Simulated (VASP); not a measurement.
**CsSe2I6: single point with PBE**

Crystal: CsSe2I6.

```
CELL_PARAMETERS angstrom
0.00000 5.92485 5.92485
5.92485 0.00000 5.92485
5.92485 5.92485 0.00000
ATOMIC_POSITIONS crystal
Cs 0.00000 0.00000 0.00000
Se 0.25000 0.25000 0.25000
Se 0.75000 0.75000 0.75000
I 0.70679 0.29321 0.29321
I 0.29321 0.70679 0.29321
I 0.29321 0.70679 0.70679
I 0.70679 0.29321 0.70679
I 0.29321 0.29321 0.70679
I 0.70679 0.70679 0.29321
```

The cell was built from a structure type or drawn by symmetry, and may not be a known phase.

```json
{"Program": "VASP 6.6.1", "Task": "single point", "Functional": "PBE", "Potentials or basis": "VASP PAW PBE potentials, release 64 (Cs_sv, Se, I)", "Cutoff": "520 eV", "k mesh": "6 × 6 × 6", "Occupations": "gaussian, width 0.1 eV", "Spin": "no spin polarisation", "Dipole correction": "no", "Further INCAR settings": "ALGO = Fast; EDIFF = 1e-06; NBANDS = 42"}
```

| Property | Result |
| --- | --- |
| Pressure | 0.0 GPa |
| Largest force | 0.015 eV/Å |
| Band gap on the k mesh | zero (an odd number of electrons rules out a gap without spin polarisation) |

Forces in eV/Å, atoms in the order of the input:
```
Cs   0.000  0.000  0.000
Se   0.000  0.000  0.000
Se   0.000  0.000  0.000
I    0.015  0.000  0.000
I    0.000  0.015  0.000
I   -0.015  0.000  0.000
I    0.000 -0.015  0.000
I    0.000  0.000  0.015
I    0.000  0.000 -0.015
```

Levels at points of the mesh, in eV from the Fermi level:
| k point | band 28 | band 29 | band 30 | band 31 | band 32 | band 33 | band 34 | band 35 |
| --- | --- | --- | --- | --- | --- | --- | --- | --- |
| (0.00, 0.00, 0.00) | -0.03 | -0.03 | -0.03 | 0.09 | 0.09 | 0.09 | 0.36 | 0.36 |
| (0.50, 0.00, 0.00) | -0.47 | -0.26 | -0.06 | 0.03 | 0.03 | 0.17 | 0.17 | 0.26 |
| (0.50, 0.50, 0.00) | -0.46 | -0.46 | -0.40 | -0.33 | 0.06 | 0.06 | 0.08 | 0.34 |

It took 6.1 min on 1 thread of Intel(R) Xeon(R) Platinum 8259CL CPU @ 2.50GHz (Skylake/Cascade Lake), with other jobs on the host, peak memory 0.69 GiB.

Caveat: spin-orbit coupling is left out, which moves the levels of the heavy elements; an odd number of electrons without spin polarisation forces a metal; a magnetic or distorted state may lie lower.
